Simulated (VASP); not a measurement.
# SbAs in VASP: single point with PBE+D3(BJ)

Aim: the single point of SbAs with PBE+D3(BJ).

All numbers are computed with VASP 6.6.1; they aren't measurements. Logs are shortened: lines on timing, memory, paths and dates and some standing lists are left out, and cuts for length are marked.

### Step 1. The cell of the first run

The cell holds a slab with vacuum, 2 atoms: a = 3.892 Å, b = 3.892 Å, c = 28.000 Å, α = 90.00°, β = 90.00°, γ = 120.00°.

### Step 2. Single point, PBE+D3(BJ)

Input file INCAR:

```
SYSTEM = SbAs
PREC     = Accurate       ! precision mode
ENCUT    = 400            ! plane-wave cutoff, eV
EDIFF    = 1E-6           ! SCF threshold, eV
ISMEAR   = 0              ! smearing method
SIGMA    = 0.02           ! smearing width, eV
LREAL    = .False.        ! projectors in reciprocal space
LASPH    = .True.         ! aspherical terms in the spheres
NELM     = 120            ! most SCF steps
ALGO     = Normal         ! electronic algorithm
ISIF     = 2              ! what is computed and relaxed
LWAVE    = .False.        ! write WAVECAR
LCHARG   = .True.         ! write CHGCAR
LDIPOL   = .True.       
IDIPOL   = 3            
DIPOL    = 0.5 0.5 0.500
GGA      = PE             ! functional
IVDW     = 12             ! dispersion correction
LELF     = .True.         ! ELF
LVHAR    = .True.       
LVACPOTAV= .True.       
NBANDS   = 12             ! bands
GGA_COMPAT= .False.      
NELMDL   = -8
```

Input file KPOINTS:

```
Automatic mesh
0
Gamma
  9 9 1
  0 0 0
```

Input file POSCAR:

```
SbAs
1.0
    3.8920000000      0.0000000000      0.0000000000
   -1.9460000000      3.3705708715      0.0000000000
    0.0000000000      0.0000000000     28.0000000000
As Sb
1 1
Direct
    0.3333333333      0.6666666667      0.5000000000
    0.6666666667      0.3333333333      0.5000000000
```

Potentials or basis: VASP PAW PBE potentials, release 64 (As, Sb).

Run with:

```console
$ cat potpaw_PBE.64/As/POTCAR potpaw_PBE.64/Sb/POTCAR > POTCAR
$ mpirun -np 1 vasp_std > vasp.out
```

OUTCAR:

```text
SYSTEM = SbAs
   PREC = Accurate
   ENCUT = 400
   EDIFF = 1E-6
   ISMEAR = 0
   LREAL = .False.
   LASPH = .True.
   NELM = 120
   ISIF = 2
   GGA = PE
   IVDW = 12
   NELMDL = -8
 IVDW          = 12

 ion  position               nearest neighbor table
   1  0.333  0.667  0.500-   2 2.25   2 2.25   2 2.25
   2  0.667  0.333  0.500-   1 2.25   1 2.25   1 2.25

  LATTYP: Found a hexagonal cell.
 ALAT       =     3.8920000000
 C/A-ratio  =     7.1942446043

  Lattice vectors:

 A1 = (   3.8920000000,   0.0000000000,   0.0000000000)
 A2 = (  -1.9460000000,   3.3705708715,   0.0000000000)
 A3 = (   0.0000000000,   0.0000000000,  28.0000000000)

Analysis of symmetry for initial positions (statically):
=====================================================================
 Subroutine PRICEL returns:
 Original cell was already a primitive cell.

 Routine SETGRP: Setting up the symmetry group for a
 hexagonal supercell.

 Subroutine GETGRP returns: Found 12 space group operations
 (whereof 12 operations were pure point group operations)
 out of a pool of 24 trial point group operations.

The static configuration has the point symmetry D_3h.

Analysis of symmetry for dynamics (positions and initial velocities):
=====================================================================
 Subroutine PRICEL returns:
 Original cell was already a primitive cell.

 Routine SETGRP: Setting up the symmetry group for a
 hexagonal supercell.

 Subroutine GETGRP returns: Found 12 space group operations
 (whereof 12 operations were pure point group operations)
 out of a pool of 24 trial point group operations.

The dynamic configuration has the point symmetry D_3h.

 Subroutine INISYM returns: Found 12 space group operations
 (whereof 12 operations are pure point group operations),
 and found     1 'primitive' translations

----------------------------------------------------------------------------------------

                                     Primitive cell

  volume of cell :     367.3113

  direct lattice vectors                    reciprocal lattice vectors
     3.892000000  0.000000000  0.000000000     0.256937307  0.148342824  0.000000000
    -1.946000000  3.370570872  0.000000000     0.000000000  0.296685647  0.000000000
     0.000000000  0.000000000 28.000000000     0.000000000  0.000000000  0.035714286

  length of vectors
     3.892000000  3.892000000 28.000000000     0.296685647  0.296685647  0.035714286

  position of ions in fractional coordinates (direct lattice)
     0.333333333  0.666666667  0.500000000
     0.666666667  0.333333333  0.500000000

  ion indices of the primitive-cell ions
   primitive index   ion index
                 1           1
                 2           2

----------------------------------------------------------------------------------------

 KPOINTS: Automatic mesh

Automatic generation of k-mesh.
 Grid dimensions read from file:
 generate k-points for:    9    9    1

 Generating k-lattice:

  Cartesian coordinates                     Fractional coordinates (reciprocal lattice)
     0.028548590  0.016482536  0.000000000     0.111111111  0.000000000  0.000000000
     0.000000000  0.032965072  0.000000000     0.000000000  0.111111111  0.000000000
     0.000000000  0.000000000  0.035714286     0.000000000  0.000000000  1.000000000

  Length of vectors
     0.032965072  0.032965072  0.035714286

  Shift w.r.t. Gamma in fractional coordinates (k-lattice)
     0.000000000  0.000000000  0.000000000

 Subroutine IBZKPT returns following result:
 ===========================================

 Found     12 irreducible k-points:

 Following reciprocal coordinates:
            Coordinates               Weight
  0.000000  0.000000  0.000000      1.000000
  0.111111 -0.000000  0.000000      6.000000
  0.222222 -0.000000  0.000000      6.000000
  0.333333  0.000000  0.000000      6.000000
  0.444444 -0.000000  0.000000      6.000000
  0.111111  0.111111  0.000000      6.000000
  0.222222  0.111111  0.000000     12.000000
  0.333333  0.111111  0.000000     12.000000
  0.444444  0.111111  0.000000      6.000000
  0.222222  0.222222  0.000000      6.000000
  0.333333  0.222222  0.000000     12.000000
  0.333333  0.333333  0.000000      2.000000
   k-points           NKPTS =     12   k-points in BZ     NKDIM =     12   number of bands    NBANDS=     12
   number of dos      NEDOS =    301   number of ions     NIONS =      2
   total plane-waves  NPLWV = 150528
   dimension x,y,z NGX =    28 NGY =   28 NGZ =  192
   dimension x,y,z NGXF=    56 NGYF=   56 NGZF=  384
   ions per type =               1   1
   NGX,Y,Z   is equivalent  to a cutoff of  11.96, 11.96, 11.40 a.u.
   NGXF,Y,Z  is equivalent  to a cutoff of  23.92, 23.92, 22.80 a.u.
 SYSTEM =  SbAs
   PREC   = accura    normal or accurate (medium, high low for compatibility)
   ISTART =      0    job   : 0-new  1-cont  2-samecut
   ICHARG =      2    charge: 1-file 2-atom 10-const
   ISPIN  =      1    spin polarized calculation?
   LNONCOLLINEAR =      F non collinear calculations
   LSORBIT =      F    spin-orbit coupling
   LASPH  =      T    aspherical Exc in radial PAW
   ENCUT  =  400.0 eV  29.40 Ry    5.42 a.u.   6.35  6.35 45.66*2*pi/ulx,y,z
   NELM   =    120;   NELMIN=  2; NELMDL= -8     # of ELM steps
   EDIFF  = 0.1E-05   stopping-criterion for ELM
   LREAL  =      F    real-space projection
[... 7 lines left out ...]
   TEBEG  =    0.0;   TEEND  =   0.0 temperature during run
   PSTRESS=    0.0 pullay stress
   NELECT =      10.0000    total number of electrons
   NUPDOWN=      -1.0000    fix difference up-down
   EMIN   =  10.00;   EMAX   =-10.00  energy-range for DOS
   EFERMI =   0.00;   METHOD = LEGACY
   ISMEAR =     0;   SIGMA  =   0.02  broadening in eV -4-tet -1-fermi 0-gaus
   EFERMI_NEDOS =   21; number of points for ismear=-14 and -15
   IALGO  =     38    algorithm
   IMIX   =      4    mixing-type and parameters
     AMIX     =   0.40;   BMIX     =  1.00
     AMIX_MAG =   1.60;   BMIX_MAG =  1.00
  volume/ion in A,a.u.               =     183.66      1239.37
  Fermi-wavevector in a.u.,A,eV,Ry     =   0.492489  0.930670  3.300034  0.242546
  Thomas-Fermi vector in A             =   1.496416
   LORBIT       =      0    0 simple, 1 ext, 2 COOP (PROOUT), +10 PAW based schemes
   GGA     = PE    functional components
   LHFCALC =     F    Hartree Fock is set to
   AEXX    =    0.0000 exact exchange contribution
   IVDW    =    12    specifies the selected vdW correction
   LEPSILON=     F    determine dielectric tensor
   LRPA    =     F    only Hartree local field effects (RPA)
 non-spin polarized calculation
 Gauss-broadening in eV      SIGMA  =   0.02
  energy-cutoff  :      400.00
  volume of cell :      367.31
 maximum number of plane-waves:      6703
 NGX is ok and might be reduce to    28
   NGX = 13   NGY = 13   NGZ = 91

 number of electron      10.0000000 magnetization

 dipolmoment           0.000000      0.000000      0.000000 electrons x Angstroem

 Free energy of the ion-electron system (eV)
  ---------------------------------------------------
  ext. energy  EPLUGINS =         0.00000000
  ---------------------------------------------------
  free energy    TOTEN  =        -4.03015701 eV

  energy without entropy =       -4.02848534  energy(sigma->0) =       -4.02932117

 E-fermi :  -2.4750     XC(G=0):  -1.6741

 val. band max:       -2.4749502767   @ k =   0.3333   0.1111   0.0000
 cond. band min:      -2.2952059959   @ k =   0.2222   0.1111   0.0000
 fundamental gap:      0.1797442808
 Fermi energy:        -2.4749502765

 k-point     1 :       0.0000    0.0000    0.0000
  band No.  band energies     occupation
      1     -18.2219      2.00000
      2      -7.6461      2.00000
      3      -6.4425      2.00000
      4      -6.4425      2.00000
      5      -4.8284      2.00000
      6      -0.7665      0.00000
      7      -0.7665      0.00000
      8      -0.0403      0.00000
      9       1.0436      0.00000
     10       1.4955      0.00000
     11       1.8052      0.00000
     12       2.0712      0.00000

 k-point     2 :       0.1111   -0.0000    0.0000
  band No.  band energies     occupation
      1     -18.0724      2.00000
      2      -8.0236      2.00000
      3      -7.4895      2.00000
      4      -6.7498      2.00000
      5      -3.5547      2.00000
      6      -0.7687      0.00000
      7      -0.1675      0.00000
      8       0.1426      0.00000
      9       1.0180      0.00000
     10       1.5804      0.00000
     11       1.6590      0.00000
     12       2.0985      0.00000

 k-point     3 :       0.2222   -0.0000    0.0000
  band No.  band energies     occupation
      1     -17.6315      2.00000
      2     -10.1040      2.00000
      3      -7.3712      2.00000
      4      -7.0302      2.00000
      5      -3.0691      2.00000
      6      -0.1653      0.00000
      7       0.2156      0.00000
      8       0.8522      0.00000
      9       1.3182      0.00000
     10       1.8059      0.00000
     11       2.1496      0.00000
     12       2.5456      0.00000
[... 106 lines left out ...]
 k-point    11 :       0.3333    0.2222    0.0000
  band No.  band energies     occupation
      1     -15.7944      2.00000
      2     -13.5331      2.00000
      3      -9.6490      2.00000
      4      -5.0939      2.00000
      5      -3.2589      2.00000
      6      -0.6545      0.00000
      7       1.6210      0.00000
      8       1.9758      0.00000
      9       2.8580      0.00000
     10       4.3229      0.00000
     11       4.3239      0.00000
     12       4.5868      0.00000

 k-point    12 :       0.3333    0.3333    0.0000
  band No.  band energies     occupation
      1     -15.3891      2.00000
      2     -13.9398      2.00000
      3     -10.0498      2.00000
      4      -4.5356      2.00000
      5      -3.8248      2.00000
      6       0.8514      0.00000
      7       1.2227      0.00000
      8       2.1698      0.00000
      9       2.7743      0.00000
     10       3.8806      0.00000
     11       4.2410      0.00000
     12       5.0483      0.00000

------------------------ aborting loop because EDIFF is reached ----------------------------------------

 Edisp (eV)   -0.45394

 E8    (eV) :    -0.2173

  FORCE on cell =-STRESS in cart. coord.  units (eV):
  Direction    XX          YY          ZZ          XY          YZ          ZX
  --------------------------------------------------------------------------------------
  -------------------------------------------------------------------------------------
  Total      22.59191    22.59191    -0.00749     0.00000     0.00000     0.00000
  in kB      98.54380    98.54380    -0.03268     0.00000     0.00000     0.00000
  external pressure =       65.68 kB  Pullay stress =        0.00 kB

 VOLUME and BASIS-vectors are now :
 -----------------------------------------------------------------------------
  energy-cutoff  :      400.00
  volume of cell :      367.31
      direct lattice vectors                 reciprocal lattice vectors
     3.892000000  0.000000000  0.000000000     0.256937307  0.148342824  0.000000000
    -1.946000000  3.370570872  0.000000000     0.000000000  0.296685647  0.000000000
     0.000000000  0.000000000 28.000000000     0.000000000  0.000000000  0.035714286

 POSITION                                       TOTAL-FORCE (eV/Angst)
 -----------------------------------------------------------------------------------
     -0.00000      2.24705     14.00000         0.000000      0.000000      0.000000
      1.94600      1.12352     14.00000        -0.000000      0.000000      0.000000
 -----------------------------------------------------------------------------------
    total drift:                                0.000001     -0.000000     -0.000000

  FREE ENERGIE OF THE ION-ELECTRON SYSTEM (eV)
  ---------------------------------------------------
  free  energy   TOTEN  =        -4.4840920601 eV

  energy  without entropy=       -4.4824203872  energy(sigma->0) =       -4.48325622

 vacuum level on the upper side and lower side of the slab         1.473         1.473
```

Run time: 36 s. Hardware: 1 thread of Intel Xeon 6975P-C (Granite Rapids), shared host; peak memory 0.39 GiB.

Results:

```
Free energy                : -4.4841 eV
Band gap on the k mesh     : zero (bands 5 and 6 overlap by 0.71 eV)
Dispersion energy per atom : -0.227 eV
```

Levels at points of the mesh, in eV from the Fermi level:
```tsv
k point	band 1	band 2	band 3	band 4	band 5	band 6	band 7	band 8	band 9	band 10
(0.00, 0.00, 0.00)	-15.75	-5.17	-3.97	-3.97	-2.35	1.71	1.71	2.43	3.52	3.97
```

Caveat: spin-orbit coupling is left out, which moves the levels of the heavy elements.

The gap in the log of VASP goes by the Fermi energy; the results here count the filled bands.